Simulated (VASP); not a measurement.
SnTe, 2 atoms in the cell. Symmetry: I4/mmm, No. 139, tetragonal system. Conventional cell: a = 4.510 Å, b = 4.510 Å, c = 6.187 Å, α = 90.00°, β = 90.00°, γ = 90.00°. Sn (site symmetry 4/mmm) has 6 Te at 3.09 to 3.19 Å within 4.1 Å. Within 4.1 Å of Te (site symmetry 4/mmm) lie 6 Sn at 3.09 to 3.19 Å.  This cell differs from its parent crystal: uniaxial z strain -3.0%.

- Program: VASP 6.6.1
- Task: single point
- Functional: PBE
- Potentials or basis: VASP PAW PBE potentials, release 64 (Sn_d, Te)
- Cutoff: 500 eV
- k mesh: 8 × 8 × 8
- Occupations: fermi-dirac, width 0.02 eV
- Spin: no spin polarisation
- Dipole correction: no
- Further INCAR settings: ALGO = Normal; EDIFF = 1e-06; NBANDS = 17

Potentials or basis: VASP PAW PBE potentials, release 64 (Sn_d, Te).

Launch:

```bash
$ cat potpaw_PBE.64/Sn_d/POTCAR potpaw_PBE.64/Te/POTCAR > POTCAR
$ mpirun -np 1 vasp_std > vasp.out
```

Hardware: 1 thread of AMD EPYC (Zen 4), on a shared host.

Question: How long does it take, and how much memory?

Answer: Wall time 69 s on 1 thread of AMD EPYC (Zen 4) (shared host), peak memory 0.19 GiB. Counts: scf iterations 12, k points 59.
